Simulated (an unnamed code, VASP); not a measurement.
# One calculation of ZrO2, two programs

Contents of POSCAR:

```
ZrO2
1.0
    0.0000000000      2.5450727058      2.5450727058
    2.5450727058      0.0000000000      2.5450727058
    2.5450727058      2.5450727058      0.0000000000
Zr O
1 2
Direct
    0.0000000000      0.0000000000      0.0000000000
    0.7500000000      0.7500000000      0.7500000000
    0.2500000000      0.2500000000      0.2500000000
```

Contents of INCAR.step1:

```
SYSTEM = ZrO2
PREC     = Accurate       ! precision mode
ENCUT    = 660            ! plane-wave cutoff, eV
ISMEAR   = -1             ! smearing method
SIGMA    = 0.05           ! smearing width, eV
LREAL    = .False.        ! projectors in reciprocal space
LASPH    = .True.         ! aspherical terms in the spheres
NELM     = 200            ! most SCF steps
MAGMOM   = 0 0 0 0 0 0 0 0 0 ! initial moments
LSORBIT  = .True.         ! spin-orbit coupling
GGA_COMPAT= .False.      
LMAXMIX  = 4              ! l up to which the mixer works
NBANDS   = 37             ! bands
GGA      = PE             ! functional
ALGO     = Normal         ! electronic algorithm
EDIFF    = 1E-5           ! SCF threshold, eV
LWAVE    = .True.         ! write WAVECAR
LCHARG   = .False.        ! write CHGCAR
```

Contents of INCAR.step2:

```
SYSTEM = ZrO2
PREC     = Accurate       ! precision mode
ENCUT    = 660            ! plane-wave cutoff, eV
EDIFF    = 1E-6           ! SCF threshold, eV
ISMEAR   = -1             ! smearing method
SIGMA    = 0.05           ! smearing width, eV
LREAL    = .False.        ! projectors in reciprocal space
LASPH    = .True.         ! aspherical terms in the spheres
NELM     = 200            ! most SCF steps
ALGO     = Normal         ! electronic algorithm
ISIF     = 2              ! what is computed and relaxed
LWAVE    = .False.        ! write WAVECAR
LCHARG   = .False.        ! write CHGCAR
MAGMOM   = 0 0 0 0 0 0 0 0 0 ! initial moments
LORBIT   = 11             ! projections on sites
LSORBIT  = .True.         ! spin-orbit coupling
GGA_COMPAT= .False.      
LORBMOM  = .True.       
LMAXMIX  = 4              ! l up to which the mixer works
METAGGA  = R2SCAN         ! meta-GGA
LMIXTAU  = .True.       
NBANDS   = 37             ! bands
ISTART   = 1
```

Contents of KPOINTS:

```
regular mesh
0
Gamma
  7 7 7
  0 0 0
```

input.yaml

```yaml
crystal:
  lattice:
    - [0.0, 2.5450727058, 2.5450727058]
    - [2.5450727058, 0.0, 2.5450727058]
    - [2.5450727058, 2.5450727058, 0.0]
  atoms:
    - { symbol: Zr, position: [0.0, 0.0, 0.0] }
    - { symbol: O, position: [0.75, 0.75, 0.75] }
    - { symbol: O, position: [0.25, 0.25, 0.25] }
hamiltonian:
  xc: r2scan
  pseudopotentials: { kind: paw_fr }
magnetization:
  noncollinear: true
  spin_orbit: true
kpoints:
  mp_grid: { grid: [7, 7, 7] }
  band_path:
    path:
      - [[0.0, 0.0, 0.0], [0.5, 0.0, 0.5], [0.5, 0.25, 0.75], [0.375, 0.375, 0.75], [0.0, 0.0, 0.0], [0.5, 0.5, 0.5], [0.625, 0.25, 0.625], [0.5, 0.25, 0.75], [0.5, 0.5, 0.5], [0.375, 0.375, 0.75]]
      - [[0.625, 0.25, 0.625], [0.5, 0.0, 0.5]]
    npoints: 14
scf:
  occupations: { method: fermi_dirac, width: 0.05 }
  n_extra_bands: 7
output:
  forces: true
  stress: true
  eigenvalues: true
  fatbands: true
```

Alike in both runs: functional r2SCAN; k mesh 7 × 7 × 7; occupations fermi-dirac, width 0.05 eV; non-collinear spin, spin-orbit coupling.

|  | VASP | unnamed code |
| --- | --- | --- |
| version | VASP 6.6.1 | unnamed code |
| potentials or method | VASP PAW PBE potentials, release 64 (Zr_sv, O) | unnamed-code PAW |
| plane-wave cutoff (eV) | 660 | 500 |
| valence electrons in the cell | 24 | 24 |
| task | single point | band structure |

```tsv
	VASP	unnamed code	unnamed code less VASP
pressure (GPa)	-0.1	-0.1	-0.05
```

VASP's potentials were made for PBE, not for r2SCAN.

Noted on the unnamed code's run: the k mesh misses the band edges, so the gap on the mesh is wider than the one along the path.

Run times:

|  | VASP | unnamed code |
| --- | --- | --- |
| wall time | not given | 9.8 s |
| run on | 1 core | 2 threads |
| processor | Intel Xeon 8259CL | AMD EPYC 9R45 (Zen 5) |
| launch command | `mpirun -np 1 vasp_ncl > vasp.out` | `dft run input.yaml --threads 2 --pin off --max-ram 5632MiB --backend cpu --events-out ev --progress --plain --runs-dir out` |

Each time is that of a single run on a shared host, so it is rough. A run may also have computed things that aren't shown. The unnamed code was a development build.
